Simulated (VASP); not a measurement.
Write the native input for VASP 6.6.1 that does the following.

```yaml
Task: dielectric tensor
Functional: r2SCAN
Potentials_or_basis: VASP PAW PBE potentials, release 64 (Be, Te)
Cutoff: 520 eV
k_mesh: 6 × 6 × 6
Occupations: gaussian, width 0.01 eV
Spin: no spin polarisation
Dipole_correction: no
Further_INCAR_settings: ALGO = Normal; EDIFF = 1e-08
```

The structure of BeTe lies in POSCAR:

```
BeTe
1.0
    0.0260618416      2.8263992308      2.8263992308
    2.8263992308      0.0260618416      2.8263992308
    2.8263992308      2.8263992308      0.0260618416
Be Te
1 1
Direct
    0.0005241536      0.0005241536      0.0005241536
    0.2494758464      0.2494758464      0.2494758464
```

This cell differs from its parent crystal: epitaxial 111 strain -1.0%.

One way to write it, as run:

INCAR

```
SYSTEM = BeTe
PREC     = Accurate       ! precision mode
ENCUT    = 520            ! plane-wave cutoff, eV
EDIFF    = 1E-8           ! SCF threshold, eV
ISMEAR   = 0              ! smearing method
SIGMA    = 0.01           ! smearing width, eV
LREAL    = .False.        ! projectors in reciprocal space
LASPH    = .True.         ! aspherical terms in the spheres
NELM     = 60             ! most SCF steps
ALGO     = Normal         ! electronic algorithm
ISIF     = 2              ! what is computed and relaxed
LWAVE    = .False.        ! write WAVECAR
LCHARG   = .False.        ! write CHGCAR
METAGGA  = R2SCAN         ! meta-GGA
LMIXTAU  = .True.       
LCALCEPS = .True.
```

KPOINTS

```
regular mesh
0
Gamma
  6 6 6
  0 0 0
```

Potentials or basis: VASP PAW PBE potentials, release 64 (Be, Te).

Launch:

```bash
$ cat potpaw_PBE.64/Be/POTCAR potpaw_PBE.64/Te/POTCAR > POTCAR
$ mpirun -np 1 vasp_std > vasp.out
```

Results of the run:

```yaml
Band_gap_on_the_k_mesh: 2.28 eV (least direct gap 3.85 eV)
Electronic_dielectric_tensor_diagonal: 6.82
Born_charges_mean_of_the_diagonal: Be +1.40; Te -1.40 e
```

Caveat: the cell differs from its parent crystal (epitaxial 111 strain -1.0%); spin-orbit coupling is left out, which moves the levels of the heavy elements.

It took 17 min on 1 thread of Oxide Virtual Turin-like Processor (shared host), peak memory 0.25 GiB.
